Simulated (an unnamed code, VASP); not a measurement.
# Two plane-wave programs on Si5C

INCAR

```
SYSTEM = Si5C
  PREC = Accurate
  ENCUT = 1300
  EDIFF = 1E-7
  ISMEAR = 0
  SIGMA = 0.1
  LREAL = .FALSE.
  LASPH = .TRUE.
  NELM = 120
  ALGO = Normal
  ISIF = 3
  LWAVE = .FALSE.
  LCHARG = .FALSE.
  GGA = PE
  IBRION = 2
  NSW = 90
  EDIFFG = -0.04
  GGA_COMPAT = .FALSE.
  NELMIN = 4
```

KPOINTS

```
Automatic mesh
0
G
  6 6 2
  0 0 0
```

POSCAR

```
Si5C
1.0
    2.7608573500      0.0000000000      0.0000000000
   -1.3804286700      2.3909726000      0.0000000000
    0.0000000000      0.0000000000     13.4513663100
Si C
5 1
Direct
    0.3333333300      0.6666666700      0.6666666700
    0.3333333300      0.6666666700      0.0000000000
    0.3333333300      0.6666666700      0.3333333300
    0.6666666700      0.3333333300      0.8333333300
    0.6666666700      0.3333333300      0.1666666700
    0.6666666700      0.3333333300      0.5000000000
```

Input for the unnamed code:

```yaml
crystal:
  lattice:
    - [2.76085735, 0.0, 0.0]
    - [-1.38042867, 2.3909726, 0.0]
    - [0.0, 0.0, 13.45136631]
  atoms:
    - { symbol: Si, position: [0.33333333, 0.66666667, 0.66666667] }
    - { symbol: Si, position: [0.33333333, 0.66666667, 0.0] }
    - { symbol: Si, position: [0.33333333, 0.66666667, 0.33333333] }
    - { symbol: Si, position: [0.66666667, 0.33333333, 0.83333333] }
    - { symbol: Si, position: [0.66666667, 0.33333333, 0.16666667] }
    - { symbol: C, position: [0.66666667, 0.33333333, 0.5] }
basis:
  ecutwfc: 420
kpoints:
  mp_grid: { grid: [6, 6, 2] }
hamiltonian:
  xc: pbe
scf:
  occupations: { method: gaussian, width: 0.1 }
  lower_state_search: "off"
output:
  forces: true
  stress: true
  eigenvalues: true
relax:
  adjacent_minimum: "off"
  f_tol: 0.04
  max_steps: 70
  cell: { stress_tol: 0.4 }
```

Alike in both runs: task relaxation of cell and atoms; functional PBE; k mesh 6 × 6 × 2; occupations gaussian, width 0.1 eV; no spin polarisation.

|  | VASP | unnamed code |
| --- | --- | --- |
| version | VASP 6.6.1 | unnamed code |
| potentials or method | VASP PAW PBE potentials, release 64 (Si, C_h) | scalar-relativistic, plane waves, PAW |
| plane-wave cutoff (eV) | 1300 | 420 |
| valence electrons in the cell | 24 | 24 |

VASP gave:

- gap on the k mesh at the Fermi level, each at its own relaxed structure (eV): none
- relaxed volume (Å³/atom): 12.90
- relaxed length of the cell vector where the two differ most in proportion (Å): 10.310

Question: Which values does the unnamed code return?

Answer: gap on the k mesh at the Fermi level, each at its own relaxed structure (eV): none; relaxed volume (Å³/atom): 13.36; relaxed length of the cell vector where the two differ most in proportion (Å): 12.046.

A gap of «none» marks a metal or a gap that the smearing closes. One of these differences is far larger than is usual between the two programs; its cause wasn't traced.

The k mesh is coarse, so the values compare programs but aren't converged.

Cost of the runs:

|  | unnamed code | VASP |
| --- | --- | --- |
| wall time | 59 s | not given |
| run on | 1 thread | 1 core |
| processor | Intel Xeon at 2.5 GHz (Skylake/Cascade Lake) | AMD EPYC 7R43 (Zen 3) |
| launch command | `dft run input.yaml --threads 1 --pin off --max-ram 2560MiB --backend cpu --events-out ev --progress --plain --runs-dir out` | `mpirun -np 1 vasp_std > vasp.out` |

Each run was timed once on a host shared with other jobs, which can slow it. The unnamed code's time covers its whole relaxation, of 11 steps. The unnamed code was a development build. These times show the scale of the cost.
